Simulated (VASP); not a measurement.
# Sb (P6_3/mmc) in VASP: single point with PBE

Aim: the single point of Sb with PBE.

Program: VASP 6.6.1. These are calculated values, not measurements. Logs are shortened: lines on timing, memory, paths and dates and some standing lists are left out, and cuts for length are marked.

**1. The cell of the first run**

Symmetry: P6_3/mmc, No. 194, hexagonal system. Conventional cell: a = 3.369 Å, b = 3.369 Å, c = 5.578 Å, α = 90.00°, β = 90.00°, γ = 120.00°. Within 4.4 Å of Sb (site symmetry -6m2) lie 12 Sb at 3.37 to 3.40 Å.

This isn't the form of Sb at room conditions, which is rhombohedral.

**2. Single point, PBE**

INCAR

```
SYSTEM = Sb
PREC     = Accurate       ! precision mode
ENCUT    = 500            ! plane-wave cutoff, eV
EDIFF    = 1E-6           ! SCF threshold, eV
ISMEAR   = -1             ! smearing method
SIGMA    = 0.1            ! smearing width, eV
LREAL    = .FALSE.        ! projectors in reciprocal space
LASPH    = .TRUE.         ! aspherical terms in the spheres
NELM     = 120            ! most SCF steps
ALGO     = Normal         ! electronic algorithm
ISIF     = 2              ! what is computed and relaxed
LWAVE    = .FALSE.        ! write WAVECAR
LCHARG   = .FALSE.        ! write CHGCAR
GGA      = PE             ! functional
NBANDS   = 12             ! bands
GGA_COMPAT= .FALSE.
```

KPOINTS

```
regular mesh
0
G
  11 11 6
  0 0 0
```

POSCAR

```
Sb
1.0
    3.3687505996      0.0000000000      0.0000000000
   -1.6843752998      2.9174235983      0.0000000000
    0.0000000000      0.0000000000      5.5783622814
Sb
2
Direct
    0.3333333333      0.6666666667      0.2500000000
    0.6666666667      0.3333333333      0.7500000000
```

Potentials or basis: VASP PAW PBE potentials, release 64 (Sb).

On the command line:

```console
cat potpaw_PBE.64/Sb/POTCAR > POTCAR
mpirun -np 1 vasp_std > vasp.out
```

OUTCAR:

```text
SYSTEM = Sb
   PREC = Accurate
   ENCUT = 500
   EDIFF = 1E-6
   ISMEAR = -1
   LREAL = .FALSE.
   LASPH = .TRUE.
   NELM = 120
   ISIF = 2
   GGA = PE

 ion  position               nearest neighbor table
   1  0.333  0.667  0.250-   2 3.40   2 3.40   2 3.40   2 3.40   2 3.40   2 3.40
   2  0.667  0.333  0.750-   1 3.40   1 3.40   1 3.40   1 3.40   1 3.40   1 3.40

  LATTYP: Found a hexagonal cell.
 ALAT       =     3.3687505996
 C/A-ratio  =     1.6559142971

  Lattice vectors:

 A1 = (   3.3687505996,   0.0000000000,   0.0000000000)
 A2 = (  -1.6843752998,   2.9174235983,   0.0000000000)
 A3 = (   0.0000000000,   0.0000000000,   5.5783622814)

Analysis of symmetry for initial positions (statically):
=====================================================================
 Subroutine PRICEL returns:
 Original cell was already a primitive cell.

 Routine SETGRP: Setting up the symmetry group for a
 hexagonal supercell.

 Subroutine GETGRP returns: Found 24 space group operations
 (whereof 12 operations were pure point group operations)
 out of a pool of 24 trial point group operations.

The static configuration has the point symmetry D_3d.
 The point group associated with its full space group is D_6h.

Analysis of symmetry for dynamics (positions and initial velocities):
=====================================================================
 Subroutine PRICEL returns:
 Original cell was already a primitive cell.

 Routine SETGRP: Setting up the symmetry group for a
 hexagonal supercell.

 Subroutine GETGRP returns: Found 24 space group operations
 (whereof 12 operations were pure point group operations)
 out of a pool of 24 trial point group operations.

The dynamic configuration has the point symmetry D_3d.
 The point group associated with its full space group is D_6h.

 Subroutine INISYM returns: Found 24 space group operations
 (whereof 12 operations are pure point group operations),
 and found     1 'primitive' translations

----------------------------------------------------------------------------------------

                                     Primitive cell

  volume of cell :      54.8245

  direct lattice vectors                    reciprocal lattice vectors
     3.368750600  0.000000000  0.000000000     0.296845958  0.171384094  0.000000000
    -1.684375300  2.917423598  0.000000000     0.000000000  0.342768188  0.000000000
     0.000000000  0.000000000  5.578362281     0.000000000  0.000000000  0.179264083

  length of vectors
     3.368750600  3.368750600  5.578362281     0.342768188  0.342768188  0.179264083

  position of ions in fractional coordinates (direct lattice)
     0.333333333  0.666666667  0.250000000
     0.666666667  0.333333333  0.750000000

  ion indices of the primitive-cell ions
   primitive index   ion index
                 1           1
                 2           2

----------------------------------------------------------------------------------------

 KPOINTS: regular mesh

Automatic generation of k-mesh.
 Grid dimensions read from file:
 generate k-points for:   11   11    6

 Generating k-lattice:

  Cartesian coordinates                     Fractional coordinates (reciprocal lattice)
     0.026985996  0.015580372  0.000000000     0.090909091  0.000000000  0.000000000
     0.000000000  0.031160744  0.000000000     0.000000000  0.090909091  0.000000000
     0.000000000  0.000000000  0.029877347     0.000000000  0.000000000  0.166666667

  Length of vectors
     0.031160744  0.031160744  0.029877347

  Shift w.r.t. Gamma in fractional coordinates (k-lattice)
     0.000000000  0.000000000  0.000000000

 Subroutine IBZKPT returns following result:
 ===========================================

 Found     64 irreducible k-points:

 Following reciprocal coordinates:
            Coordinates               Weight
  0.000000  0.000000  0.000000      1.000000
  0.090909  0.000000  0.000000      6.000000
  0.181818 -0.000000  0.000000      6.000000
  0.272727  0.000000  0.000000      6.000000
  0.363636  0.000000  0.000000      6.000000
  0.454545  0.000000  0.000000      6.000000
[... 16 lines left out ...]
  0.090909  0.090909  0.166667     12.000000
  0.181818  0.090909  0.166667     24.000000
 [... further k-points ...]
   k-points           NKPTS =     64   k-points in BZ     NKDIM =     64   number of bands    NBANDS=     12
   number of dos      NEDOS =    301   number of ions     NIONS =      2
   total plane-waves  NPLWV =  32928
   dimension x,y,z NGX =    28 NGY =   28 NGZ =   42
   dimension x,y,z NGXF=    56 NGYF=   56 NGZF=   84
   ions per type =               2
   NGX,Y,Z   is equivalent  to a cutoff of  13.82, 13.82, 12.52 a.u.
   NGXF,Y,Z  is equivalent  to a cutoff of  27.64, 27.64, 25.03 a.u.
 SYSTEM =  Sb
   PREC   = accura    normal or accurate (medium, high low for compatibility)
   ISTART =      0    job   : 0-new  1-cont  2-samecut
   ICHARG =      2    charge: 1-file 2-atom 10-const
   ISPIN  =      1    spin polarized calculation?
   LNONCOLLINEAR =      F non collinear calculations
   LSORBIT =      F    spin-orbit coupling
   LASPH  =      T    aspherical Exc in radial PAW
   ENCUT  =  500.0 eV  36.75 Ry    6.06 a.u.   6.14  6.14 10.17*2*pi/ulx,y,z
   NELM   =    120;   NELMIN=  2; NELMDL= -5     # of ELM steps
   EDIFF  = 0.1E-05   stopping-criterion for ELM
   LREAL  =      F    real-space projection
[... 7 lines left out ...]
   TEBEG  =    0.0;   TEEND  =   0.0 temperature during run
   PSTRESS=    0.0 pullay stress
   NELECT =      10.0000    total number of electrons
   NUPDOWN=      -1.0000    fix difference up-down
   EMIN   =  10.00;   EMAX   =-10.00  energy-range for DOS
   EFERMI =   0.00;   METHOD = LEGACY
   ISMEAR =    -1;   SIGMA  =   0.10  broadening in eV -4-tet -1-fermi 0-gaus
   EFERMI_NEDOS =   21; number of points for ismear=-14 and -15
   IALGO  =     38    algorithm
   IMIX   =      4    mixing-type and parameters
     AMIX     =   0.40;   BMIX     =  1.00
     AMIX_MAG =   1.60;   BMIX_MAG =  1.00
  volume/ion in A,a.u.               =      27.41       184.99
  Fermi-wavevector in a.u.,A,eV,Ry     =   0.928431  1.754481 11.728015  0.861985
  Thomas-Fermi vector in A             =   2.054607
   LORBIT       =      0    0 simple, 1 ext, 2 COOP (PROOUT), +10 PAW based schemes
   GGA     = PE    functional components
   LHFCALC =     F    Hartree Fock is set to
   AEXX    =    0.0000 exact exchange contribution
   IVDW    =     0    specifies the selected vdW correction
   LEPSILON=     F    determine dielectric tensor
   LRPA    =     F    only Hartree local field effects (RPA)
 non-spin polarized calculation
  energy-cutoff  :      500.00
  volume of cell :       54.82
 maximum number of plane-waves:      1406
 NGX is ok and might be reduce to    28

 number of electron      10.0000001 magnetization

 Free energy of the ion-electron system (eV)
  ---------------------------------------------------
  ext. energy  EPLUGINS =         0.00000000
  ---------------------------------------------------
  free energy    TOTEN  =        -7.76257014 eV

  energy without entropy =       -7.72722008  energy(sigma->0) =       -7.74489511

 E-fermi :   8.3397     XC(G=0): -10.1531

 val. band max:        8.3321713999   @ k =   0.1818   0.0909   0.3333
 cond. band min:       8.3846478659   @ k =   0.1818  -0.0000   0.1667
 fundamental gap:      0.0524764660
 Fermi energy:         8.3396955664

 k-point     1 :       0.0000    0.0000    0.0000
  band No.  band energies     occupation
      1      -4.4929      2.00000
      2      -0.9653      2.00000
      3       2.5731      2.00000
      4      11.9395      0.00000
      5      11.9395      0.00000
      6      13.3570      0.00000
      7      13.4655      0.00000
      8      13.4655      0.00000
      9      16.0823      0.00000
     10      17.2307      0.00000
     11      18.2089      0.00000
     12      18.2089      0.00000

 k-point     2 :       0.0909    0.0000    0.0000
  band No.  band energies     occupation
      1      -4.3484      2.00000
      2      -0.8377      2.00000
      3       2.7237      2.00000
      4      10.5685      0.00000
      5      11.4213      0.00000
      6      12.6802      0.00000
      7      13.2424      0.00000
      8      13.5295      0.00000
      9      16.2410      0.00000
     10      17.2215      0.00000
     11      18.2911      0.00000
     12      18.3429      0.00000

 k-point     3 :       0.1818   -0.0000    0.0000
  band No.  band energies     occupation
      1      -3.9174      2.00000
      2      -0.4659      2.00000
      3       3.1711      2.00000
      4       8.2463      1.43565
      5      10.5195      0.00000
      6      10.9283      0.00000
      7      12.6910      0.00000
      8      13.2207      0.00000
      9      14.8646      0.00000
     10      16.9830      0.00000
     11      17.9029      0.00000
     12      18.5563      0.00000

 k-point     4 :       0.2727    0.0000    0.0000
  band No.  band energies     occupation
      1      -3.2100      2.00000
      2       0.0958      2.00000
      3       3.8993      2.00000
      4       6.0170      2.00000
      5       8.9120      0.00652
      6       9.7058      0.00000
      7      11.4482      0.00000
      8      12.6491      0.00000
      9      13.8205      0.00000
     10      16.2381      0.00000
     11      17.3718      0.00000
     12      18.1009      0.00000

 k-point     5 :       0.3636    0.0000    0.0000
  band No.  band energies     occupation
      1      -2.2599      2.00000
      2       0.6190      2.00000
      3       4.3124      2.00000
      4       4.8646      2.00000
      5       6.9881      2.00000
      6       9.1194      0.00082
      7       9.8590      0.00000
      8      12.1479      0.00000
      9      13.1733      0.00000
     10      15.8967      0.00000
     11      16.9613      0.00000
     12      17.6636      0.00000
[... 228 lines left out ...]
      1      -2.1350      2.00000
      2       0.2899      2.00000
      3       4.0164      2.00000
      4       5.8628      2.00000
      5       6.4551      2.00000
      6       9.2545      0.00021
      7      10.3727      0.00000
      8      11.8008      0.00000
      9      13.3369      0.00000
     10      15.0354      0.00000
     11      16.5907      0.00000
     12      18.1990      0.00000

 k-point    22 :       0.4545    0.0000    0.1667
  band No.  band energies     occupation
      1      -1.1151      2.00000
      2       0.4036      2.00000
      3       3.3882      2.00000
      4       4.9237      2.00000
      5       6.7362      2.00000
      6       8.9517      0.00439
      7       9.1623      0.00053
      8      11.5204      0.00000
      9      13.0091      0.00000
     10      14.8477      0.00000
     11      17.0139      0.00000
     12      17.9849      0.00000

 k-point    23 :       0.0909    0.0909    0.1667
  band No.  band energies     occupation
      1      -3.9292      2.00000
      2      -1.1106      2.00000
      3       3.8044      2.00000
      4       9.2731      0.00018
      5      10.1261      0.00000
      6      11.4715      0.00000
      7      12.4427      0.00000
      8      12.6122      0.00000
      9      16.1088      0.00000
     10      16.4881      0.00000
     11      17.2571      0.00000
     12      18.2817      0.00000

 k-point    24 :       0.1818    0.0909    0.1667
  band No.  band energies     occupation
      1      -3.3605      2.00000
      2      -0.6063      2.00000
      3       4.3194      2.00000
      4       7.2727      1.99995
      5       8.7235      0.04214
      6      10.0431      0.00000
      7      11.6455      0.00000
      8      12.1647      0.00000
      9      15.3174      0.00000
     10      16.1507      0.00000
     11      16.7833      0.00000
     12      17.8650      0.00000

 [... further k-points ...]
[... 5 lines left out ...]
  --------------------------------------------------------------------------------------
  -------------------------------------------------------------------------------------
  Total       -0.0582490     -0.0582490     -0.0483913     -0.0000000      0.0000000      0.0000000
  in kB       -1.7022523     -1.7022523     -1.4141727     -0.0000000      0.0000000      0.0000000
  external PRESSURE =      -1.6062258 kB  Pullay stress =       0.0000000 kB

 VOLUME and BASIS-vectors are now :
 -----------------------------------------------------------------------------
  energy-cutoff  :      500.00
  volume of cell :       54.82
      direct lattice vectors                 reciprocal lattice vectors
     3.368750600  0.000000000  0.000000000     0.296845958  0.171384094  0.000000000
    -1.684375300  2.917423598  0.000000000     0.000000000  0.342768188  0.000000000
     0.000000000  0.000000000  5.578362281     0.000000000  0.000000000  0.179264083

 POSITION                                       TOTAL-FORCE (eV/Angst)
 -----------------------------------------------------------------------------------
     -0.00000      1.94495      1.39459         0.000000     -0.000000      0.000000
      1.68438      0.97247      4.18377        -0.000000      0.000000      0.000000
 -----------------------------------------------------------------------------------
    total drift:                                0.000000     -0.000000      0.000000

  FREE ENERGIE OF THE ION-ELECTRON SYSTEM (eV)
  ---------------------------------------------------
  free  energy   TOTEN  =        -7.7625701443 eV

  energy  without entropy=       -7.7272200791  energy(sigma->0) =       -7.74489511
```

It took 30 s on 1 thread of Intel Xeon 8481C, shared host; peak memory 0.19 GiB.

What came out:

| Property | Result |
| --- | --- |
| Free energy | -7.7626 eV |
| Pressure | -0.2 GPa |
| Band gap on the k mesh | zero (bands 5 and 6 overlap by 7.17 eV) |

Levels at points of the mesh, in eV from the Fermi level:
```tsv
k point	band 1	band 2	band 3	band 4	band 5	band 6	band 7	band 8	band 9	band 10
(0.00, 0.00, 0.00)	-12.83	-9.30	-5.77	3.60	3.60	5.02	5.13	5.13	7.74	8.89
(0.00, 0.00, 0.50)	-11.66	-11.66	-1.02	-1.02	4.35	4.35	4.35	4.35	8.65	8.65
```

Caveat: spin-orbit coupling is left out, which moves the levels of the heavy elements.

The gap in the log of VASP goes by the Fermi energy; the results here count the filled bands.